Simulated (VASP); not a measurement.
# As2S (I4_1/amd) in VASP: notebook

The runs below take As2S through single point, with r2SCAN.

Everything below comes from runs of VASP 6.6.1. Logs are shortened: lines on timing, memory, paths and dates and some standing lists are left out, and cuts for length are marked.

### 1 The cell of the first run

Symmetry: I4_1/amd, No. 141, tetragonal system. Conventional cell: a = 7.013 Å, b = 7.013 Å, c = 4.972 Å, α = 90.00°, β = 90.00°, γ = 90.00°. As (site symmetry 2/m) has 4 S at 2.56 to 3.57 Å and 6 As at 2.77 to 3.51 Å within 3.6 Å. Within 3.4 Å of S (site symmetry -4m2) lie 4 As at 2.56 Å.

### 2 Single point, r2SCAN

File POSCAR:

```
As2S
1.0
   -3.5064800000      3.5064800000      2.4859190000
    3.5064800000     -3.5064800000      2.4859190000
    3.5064800000      3.5064800000     -2.4859190000
As S
4 2
Direct
    0.8750000000      0.1250000000      0.7500000000
    0.3750000000      0.1250000000      0.2500000000
    0.8750000000      0.6250000000      0.7500000000
    0.8750000000      0.1250000000      0.2500000000
    0.5000000000      0.5000000000      0.0000000000
    0.2500000000      0.7500000000      0.5000000000
```

File INCAR.step1:

```
PREC     = Accurate       # precision mode
ENCUT    = 520            # plane-wave cutoff, eV
ISMEAR   = 0              # smearing method
SIGMA    = 0.1            # smearing width, eV
LREAL    = F              # projectors in reciprocal space
LASPH    = T              # aspherical terms in the spheres
NELM     = 100            # most SCF steps
NBANDS   = 25             # bands
GGA      = PE             # functional
ALGO     = Normal         # electronic algorithm
EDIFF    = 1E-4           # SCF threshold, eV
LWAVE    = T              # write WAVECAR
LCHARG   = F              # write CHGCAR
```

File INCAR.step2:

```
PREC     = Accurate       # precision mode
ENCUT    = 520            # plane-wave cutoff, eV
EDIFF    = 1E-7           # SCF threshold, eV
ISMEAR   = 0              # smearing method
SIGMA    = 0.1            # smearing width, eV
LREAL    = F              # projectors in reciprocal space
LASPH    = T              # aspherical terms in the spheres
NELM     = 100            # most SCF steps
ALGO     = Normal         # electronic algorithm
ISIF     = 2              # what is computed and relaxed
LWAVE    = F              # write WAVECAR
LCHARG   = F              # write CHGCAR
METAGGA  = R2SCAN         # meta-GGA
LMIXTAU  = T            
NBANDS   = 25             # bands
ISTART   = 1
```

File KPOINTS:

```
Automatic mesh
0
Gamma
  4 4 4
```

Potentials or basis: VASP PAW PBE potentials, release 64 (As, S).

Started as:

```bash
$ cat potpaw_PBE.64/As/POTCAR potpaw_PBE.64/S/POTCAR > POTCAR
$ cp INCAR.step1 INCAR
$ mpirun -np 1 vasp_std > vasp.out
$ cp INCAR.step2 INCAR
$ mpirun -np 1 vasp_std > vasp.out
```

OUTCAR:

```text
PREC = Accurate
   ENCUT = 520
   EDIFF = 1E-7
   ISMEAR = 0
   LREAL = F
   LASPH = T
   NELM = 100
   ISIF = 2
   METAGGA = R2SCAN
   ISTART = 1

 ion  position               nearest neighbor table
   1  0.875  0.125  0.750-   5 2.56   6 2.56   4 2.77   4 2.77   3 2.77   3 2.77
   2  0.375  0.125  0.250-   5 2.56   6 2.56   3 2.77   4 2.77   4 2.77   3 2.77
   3  0.875  0.625  0.750-   5 2.56   6 2.56   1 2.77   2 2.77   1 2.77   2 2.77
   4  0.875  0.125  0.250-   6 2.56   5 2.56   2 2.77   1 2.77   1 2.77   2 2.77
   5  0.500  0.500  0.000-   4 2.56   2 2.56   3 2.56   1 2.56
   6  0.250  0.750  0.500-   1 2.56   2 2.56   3 2.56   4 2.56

  LATTYP: Found a body centered tetragonal cell.
 ALAT       =     7.0129600000
 C/A-ratio  =     0.7089500011

  Lattice vectors:

 A1 = (  -3.5064800000,   3.5064800000,   2.4859190000)
 A2 = (   3.5064800000,  -3.5064800000,   2.4859190000)
 A3 = (   3.5064800000,   3.5064800000,  -2.4859190000)

Analysis of symmetry for initial positions (statically):
=====================================================================
 Subroutine PRICEL returns:
 Original cell was already a primitive cell.

 Routine SETGRP: Setting up the symmetry group for a
 body centered tetragonal supercell.

 Subroutine GETGRP returns: Found 16 space group operations
 (whereof  8 operations were pure point group operations)
 out of a pool of 16 trial point group operations.

The static configuration has the point symmetry D_2d.
 The point group associated with its full space group is D_4h.

Analysis of symmetry for dynamics (positions and initial velocities):
=====================================================================
 Subroutine PRICEL returns:
 Original cell was already a primitive cell.

 Routine SETGRP: Setting up the symmetry group for a
 body centered tetragonal supercell.

 Subroutine GETGRP returns: Found 16 space group operations
 (whereof  8 operations were pure point group operations)
 out of a pool of 16 trial point group operations.

The dynamic configuration has the point symmetry D_2d.
 The point group associated with its full space group is D_4h.

 Subroutine INISYM returns: Found 16 space group operations
 (whereof  8 operations are pure point group operations),
 and found     1 'primitive' translations

----------------------------------------------------------------------------------------

                                     Primitive cell

  volume of cell :     122.2615

  direct lattice vectors                    reciprocal lattice vectors
    -3.506480000  3.506480000  2.485919000     0.000000000  0.142593142  0.201132861
     3.506480000 -3.506480000  2.485919000     0.142593142  0.000000000  0.201132861
     3.506480000  3.506480000 -2.485919000     0.142593142  0.142593142  0.000000000

  length of vectors
     5.547125134  5.547125134  5.547125134     0.246550668  0.246550668  0.201657155

  position of ions in fractional coordinates (direct lattice)
     0.875000000  0.125000000  0.750000000
     0.375000000  0.125000000  0.250000000
     0.875000000  0.625000000  0.750000000
     0.875000000  0.125000000  0.250000000
     0.500000000  0.500000000  0.000000000
     0.250000000  0.750000000  0.500000000

  ion indices of the primitive-cell ions
   primitive index   ion index
                 1           1
                 2           2
                 3           3
                 4           4
                 5           5
                 6           6

----------------------------------------------------------------------------------------

 KPOINTS: Automatic mesh

Automatic generation of k-mesh.
 Grid dimensions read from file:
 generate k-points for:    4    4    4

 Generating k-lattice:

  Cartesian coordinates                     Fractional coordinates (reciprocal lattice)
     0.000000000  0.035648285  0.050283215     0.250000000  0.000000000  0.000000000
     0.035648285  0.000000000  0.050283215     0.000000000  0.250000000  0.000000000
     0.035648285  0.035648285  0.000000000     0.000000000  0.000000000  0.250000000

  Length of vectors
     0.061637667  0.061637667  0.050414289

  Shift w.r.t. Gamma in fractional coordinates (k-lattice)
     0.000000000  0.000000000  0.000000000

 Subroutine IBZKPT returns following result:
 ===========================================

 Found     13 irreducible k-points:

 Following reciprocal coordinates:
            Coordinates               Weight
  0.000000  0.000000  0.000000      1.000000
  0.250000 -0.000000  0.000000      8.000000
  0.500000 -0.000000  0.000000      4.000000
  0.250000  0.250000  0.000000      8.000000
  0.500000  0.250000  0.000000     16.000000
 -0.250000  0.250000  0.000000      4.000000
  0.500000  0.500000  0.000000      2.000000
  0.250000  0.250000  0.250000      2.000000
 -0.250000  0.250000  0.250000      4.000000
  0.500000  0.500000  0.250000      4.000000
 -0.250000  0.500000  0.250000      8.000000
 -0.250000 -0.250000  0.250000      2.000000
  0.500000  0.500000  0.500000      1.000000
   k-points           NKPTS =     13   k-points in BZ     NKDIM =     13   number of bands    NBANDS=     25
   number of dos      NEDOS =    301   number of ions     NIONS =      6
   total plane-waves  NPLWV =  74088
   dimension x,y,z NGX =    42 NGY =   42 NGZ =   42
   dimension x,y,z NGXF=    84 NGYF=   84 NGZF=   84
   ions per type =               4   2
   NGX,Y,Z   is equivalent  to a cutoff of  12.59, 12.59, 12.59 a.u.
   NGXF,Y,Z  is equivalent  to a cutoff of  25.17, 25.17, 25.17 a.u.
 SYSTEM =  unknown system
   PREC   = accura    normal or accurate (medium, high low for compatibility)
   ISTART =      1    job   : 0-new  1-cont  2-samecut
   ICHARG =      0    charge: 1-file 2-atom 10-const
   ISPIN  =      1    spin polarized calculation?
   LNONCOLLINEAR =      F non collinear calculations
   LSORBIT =      F    spin-orbit coupling
   LASPH  =      T    aspherical Exc in radial PAW
   ENCUT  =  520.0 eV  38.22 Ry    6.18 a.u.  10.31 10.31 10.31*2*pi/ulx,y,z
   NELM   =    100;   NELMIN=  2; NELMDL=  0     # of ELM steps
   EDIFF  = 0.1E-06   stopping-criterion for ELM
   LREAL  =      F    real-space projection
   EDIFFG = 0.1E-05   stopping-criterion for IOM
   NSW    =      0    number of steps for IOM
   IBRION =     -1    ionic relax: 0-MD 1-quasi-New 2-CG
   NFREE  =      0    steps in history (QN), initial steepest desc. (CG)
   ISIF   =      2    stress and relaxation
   ISYM   =      2    0-nonsym 1-usesym 2-fastsym
   POTIM  = 0.5000    time-step for ionic-motion
   TEBEG  =    0.0;   TEEND  =   0.0 temperature during run
   PSTRESS=    0.0 pullay stress
   NELECT =      32.0000    total number of electrons
   NUPDOWN=      -1.0000    fix difference up-down
   EMIN   =  10.00;   EMAX   =-10.00  energy-range for DOS
   EFERMI =   0.00;   METHOD = LEGACY
   ISMEAR =     0;   SIGMA  =   0.10  broadening in eV -4-tet -1-fermi 0-gaus
   EFERMI_NEDOS =   21; number of points for ismear=-14 and -15
   IALGO  =     38    algorithm
   IMIX   =      4    mixing-type and parameters
     AMIX     =   0.40;   BMIX     =  1.00
     AMIX_MAG =   1.60;   BMIX_MAG =  1.00
  volume/ion in A,a.u.               =      20.38       137.51
  Fermi-wavevector in a.u.,A,eV,Ry     =   1.047197  1.978915 14.920433  1.096621
  Thomas-Fermi vector in A             =   2.182067
   LORBIT       =      0    0 simple, 1 ext, 2 COOP (PROOUT), +10 PAW based schemes
   METAGGA = R2SCAN    functional components
   LHFCALC =     F    Hartree Fock is set to
   AEXX    =    0.0000 exact exchange contribution
   IVDW    =     0    specifies the selected vdW correction
   LEPSILON=     F    determine dielectric tensor
   LRPA    =     F    only Hartree local field effects (RPA)
 non-spin polarized calculation
 Gauss-broadening in eV      SIGMA  =   0.10
  energy-cutoff  :      520.00
  volume of cell :      122.26
 maximum number of plane-waves:      3310
 NGX is ok and might be reduce to    42

 number of electron      31.9999998 magnetization

 Free energy of the ion-electron system (eV)
  ---------------------------------------------------
  ext. energy  EPLUGINS =         0.00000000
  ---------------------------------------------------
  free energy    TOTEN  =       -73.95110400 eV

  energy without entropy =      -73.92073620  energy(sigma->0) =      -73.93592010

 E-fermi :   5.3784     XC(G=0): -10.5440

 val. band max:        5.3765683376   @ k =  -0.2500   0.5000   0.2500
 cond. band min:       5.4293246502   @ k =   0.5000  -0.0000   0.0000
 fundamental gap:      0.0527563126
 Fermi energy:         5.3783628522

 k-point     1 :       0.0000    0.0000    0.0000
  band No.  band energies     occupation
      1     -10.8179      2.00000
      2      -8.3870      2.00000
      3      -5.7382      2.00000
      4      -5.7382      2.00000
      5      -5.4179      2.00000
      6      -3.6710      2.00000
[... 17 lines left out ...]
     24      11.1916      0.00000
     25      12.0015      0.00000

 k-point     2 :       0.2500   -0.0000    0.0000
  band No.  band energies     occupation
      1     -10.3403      2.00000
      2      -8.5798      2.00000
      3      -6.7256      2.00000
      4      -5.8576      2.00000
      5      -5.7905      2.00000
      6      -3.7823      2.00000
[... 17 lines left out ...]
     24      10.6684      0.00000
     25      11.6999      0.00000

 k-point     3 :       0.5000   -0.0000    0.0000
  band No.  band energies     occupation
      1      -9.1834      2.00000
      2      -9.0275      2.00000
      3      -8.1417      2.00000
      4      -6.2441      2.00000
      5      -5.9632      2.00000
      6      -2.9385      2.00000
[... 17 lines left out ...]
     24      10.9139      0.00000
     25      11.2982      0.00000

 k-point     4 :       0.2500    0.2500    0.0000
  band No.  band energies     occupation
      1      -9.2908      2.00000
      2      -8.8925      2.00000
      3      -8.0684      2.00000
      4      -6.8295      2.00000
      5      -5.2338      2.00000
      6      -3.4435      2.00000
[... 17 lines left out ...]
     24      10.7106      0.00000
     25      11.6031      0.00000
[... 169 lines left out ...]
 k-point    11 :      -0.2500    0.5000    0.2500
  band No.  band energies     occupation
      1      -9.4676      2.00000
      2      -9.0437      2.00000
      3      -7.5814      2.00000
      4      -6.2728      2.00000
      5      -6.0831      2.00000
      6      -3.7912      2.00000
[... 17 lines left out ...]
     24       9.8922      0.00000
     25      11.7411      0.00000

 k-point    12 :      -0.2500   -0.2500    0.2500
  band No.  band energies     occupation
      1      -9.5010      2.00000
      2      -8.8421      2.00000
      3      -7.8296      2.00000
      4      -5.9788      2.00000
      5      -5.9788      2.00000
      6      -4.1761      2.00000
[... 17 lines left out ...]
     24       8.7796      0.00000
     25      11.1846      0.00000

 k-point    13 :       0.5000    0.5000    0.5000
  band No.  band energies     occupation
      1      -9.4087      2.00000
      2      -9.4087      2.00000
      3      -6.5269      2.00000
      4      -6.5269      2.00000
      5      -5.6169      2.00000
      6      -5.6169      2.00000
[... 17 lines left out ...]
     24       8.8621      0.00000
     25      12.3269      0.00000

------------------------ aborting loop because EDIFF is reached ----------------------------------------

  FORCE on cell =-STRESS in cart. coord.  units (eV):
  Direction    XX          YY          ZZ          XY          YZ          ZX
  --------------------------------------------------------------------------------------
  -------------------------------------------------------------------------------------
  Total       -1.6094145     -1.6094145     -1.8571633      0.0000000      0.0000000      0.0000000
  in kB      -21.0905933    -21.0905933    -24.3372210      0.0000000      0.0000000      0.0000000
  external PRESSURE =     -22.1728025 kB  Pullay stress =       0.0000000 kB

 VOLUME and BASIS-vectors are now :
 -----------------------------------------------------------------------------
  energy-cutoff  :      520.00
  volume of cell :      122.26
      direct lattice vectors                 reciprocal lattice vectors
    -3.506480000  3.506480000  2.485919000     0.000000000  0.142593142  0.201132861
     3.506480000 -3.506480000  2.485919000     0.142593142  0.000000000  0.201132861
     3.506480000  3.506480000 -2.485919000     0.142593142  0.142593142  0.000000000

 POSITION                                       TOTAL-FORCE (eV/Angst)
 -----------------------------------------------------------------------------------
      0.00000      5.25972      0.62148         0.000000     -0.000000     -0.000000
      0.00000      1.75324      0.62148         0.000000     -0.000000     -0.000000
      1.75324      3.50648      1.86444         0.000000     -0.000000     -0.000000
     -1.75324      3.50648      1.86444         0.000000     -0.000000     -0.000000
      0.00000      0.00000      2.48592        -0.000000      0.000000      0.000000
      3.50648      0.00000      1.24296         0.000000      0.000000     -0.000000
 -----------------------------------------------------------------------------------
    total drift:                               -0.000000      0.000000     -0.000000

  FREE ENERGIE OF THE ION-ELECTRON SYSTEM (eV)
  ---------------------------------------------------
  free  energy   TOTEN  =       -73.9511039966 eV

  energy  without entropy=      -73.9207362000  energy(sigma->0) =      -73.93592010
```

It took 94 s on 1 thread of Intel Xeon 6975P-C (Granite Rapids), shared host; peak memory 0.29 GiB.

What came out:

```
Free energy            : -73.9511 eV
Pressure               : -2.2 GPa
Band gap on the k mesh : zero (bands 16 and 17 overlap by 0.19 eV)
```

Levels at points of the mesh, in eV from the Fermi level:
```tsv
k point	band 12	band 13	band 14	band 15	band 16	band 17	band 18	band 19	band 20	band 21
(0.00, 0.00, 0.00)	-3.71	-3.71	-3.01	-3.01	-1.56	2.90	2.90	3.01	3.49	3.64
(0.50, 0.00, 0.00)	-2.66	-2.26	-2.25	-0.81	0.05	0.09	1.00	1.43	3.02	3.09
(0.50, 0.50, 0.00)	-2.81	-1.94	-1.94	-1.26	-1.26	-0.06	-0.06	1.89	1.89	3.86
(0.50, 0.50, 0.50)	-2.59	-0.88	-0.88	-0.73	-0.73	0.11	0.11	0.37	0.37	2.45
```

Caveat: the k points lie up to 0.39 Å⁻¹ apart; semilocal functionals underestimate gaps, and a narrow one can read as zero; the PAW data sets were made with another functional, which shifts forces and pressure a little.

[end of part 1 of 2]

The gap in the log of VASP goes by the Fermi energy; the results here count the filled bands.